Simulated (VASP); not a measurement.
**B2C3: relaxation of cell and atoms with PBE**

The system is B2C3.

```
B C
1.0
     2.79360    0.00000    0.00000
    -1.39680    2.41933    0.00000
     0.00000    0.00000    6.08705
B C
2 3
Direct
  0.33333 0.66667 0.35872
  0.66667 0.33333 0.35872
  0.33333 0.66667 0.06328
  0.66667 0.33333 0.06328
  0.00000 0.00000 0.46555
```

The cell was generated, and may not be a known phase.

```
Program                : VASP 6.6.1
Task                   : relaxation of cell and atoms
Functional             : PBE
Potentials or basis    : VASP PAW PBE potentials, release 64 (B, C)
Cutoff                 : 600 eV
k mesh                 : 18 × 18 × 6
Occupations            : gaussian, width 0.1 eV
Spin                   : no spin polarisation
Dipole correction      : no
Further INCAR settings : ALGO = Normal; EDIFF = 1e-06; IBRION = 2; EDIFFG = -0.01; NSW = 100; ISIF = 3
```

* Relaxed volume: 8.22 Å³/atom
* Relaxed cell: a = 2.790 Å, b = 2.790 Å, c = 6.096 Å, α = 90.00°, β = 90.00°, γ = 120.00°
* Space group after relaxing (to 0.1 Å): P6mm (No. 183)
* Energy gained by relaxing: 1.1 meV/atom
* Ionic steps: 6
* Pressure after relaxing: 0.0 GPa
* Band gap on the k mesh: zero (bands 9 and 10 overlap by 2.55 eV)

Step by step:
```
step  energy change (eV)  largest force (eV/Å)  pressure (GPa)  volume (Å³)
   1              0.0000                0.2143           -0.37        41.14
   2             -0.0051                0.0785            0.51        41.03
   3             -0.0051                0.0689            0.58        41.02
   4             -0.0055                0.0243           -0.54        41.18
   5             -0.0056                0.0306           -0.19        41.13
   6             -0.0057                0.0013            0.00        41.09
```

Final structure:
```
CELL_PARAMETERS angstrom
2.78986 0.00000 0.00000
-1.39493 2.41609 0.00000
0.00000 0.00000 6.09591
ATOMIC_POSITIONS crystal
B 0.33333 0.66667 0.36094
B 0.66667 0.33333 0.36094
C 0.33333 0.66667 0.06241
C 0.66667 0.33333 0.06241
C 0.00000 0.00000 0.46285
```

Levels at points of the mesh, in eV from the Fermi level:
```
           k point  band 6  band 7  band 8  band 9  band 10  band 11  band 12  band 13
(0.00, 0.00, 0.00)   -3.43   -3.43   -2.98   -2.18    -2.18     1.52     2.77     4.94
(0.50, 0.00, 0.00)   -6.17   -5.82   -4.17   -1.07     1.56     2.99     3.31     6.16
(0.00, 0.00, 0.50)   -3.93   -3.43   -3.43   -2.19    -2.19     1.52     4.93     4.93
(0.50, 0.00, 0.50)   -6.18   -5.67   -3.92   -1.32     1.49     2.62     2.89     6.21
```

It took 6 min on 1 thread of AMD EPYC 7R43 64-Core Processor (Zen 3), with other jobs on the host, peak memory 0.19 GiB.

Caveat: this functional lacks dispersion, which binds layers or chains, so the pressure and a relaxed spacing across them are unreliable.
